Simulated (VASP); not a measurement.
A run of VASP 6.6.1 is set up as follows.

INCAR

```
PREC = Accurate
ENCUT = 400
EDIFF = 1E-6
ISMEAR = 0
SIGMA = 0.01
LREAL = False
LASPH = True
NELM = 120
ALGO = Normal
ISIF = 2
LWAVE = False
LCHARG = True
LDIPOL = True
IDIPOL = 3
DIPOL = 0.5 0.5 0.500
GGA = PE
IVDW = 12
LELF = True
LVHAR = True
LVACPOTAV = True
NBANDS = 16
GGA_COMPAT = False
NELMDL = -8
```

Contents of KPOINTS:

```
regular mesh
0
Gamma
  9 9 1
```

The input POSCAR:

```
GaSb
1.0
    4.0230000000      0.0000000000      0.0000000000
   -2.0115000000      3.4840201994      0.0000000000
    0.0000000000      0.0000000000     28.0000000000
Ga Sb
1 1
Direct
    0.3333333333      0.6666666667      0.5026964286
    0.6666666667      0.3333333333      0.4973035714
```

Potentials or basis: VASP PAW PBE potentials, release 64 (Ga_d, Sb).

Command:

```sh
$ cat potpaw_PBE.64/Ga_d/POTCAR potpaw_PBE.64/Sb/POTCAR > POTCAR
$ mpirun -np 1 vasp_std > vasp.out
```

Estimate the dispersion energy per atom.

-0.170 eV.

Predict the band gap on the k mesh.

1.50 eV.

Estimate the largest force.

0.527 eV/Å.

Forces on the atoms (eV/Å):
```
Ga   0.000  0.000  0.527
Sb   0.000  0.000 -0.527
```

Caveat: spin-orbit coupling is left out, which moves the levels of the heavy elements.

The PBE+D3(BJ) single point behind this (2 atoms in its input) took 1.9 min (wall time) on one MPI rank of Intel Xeon 8481C. The host was shared, so the time is rough.
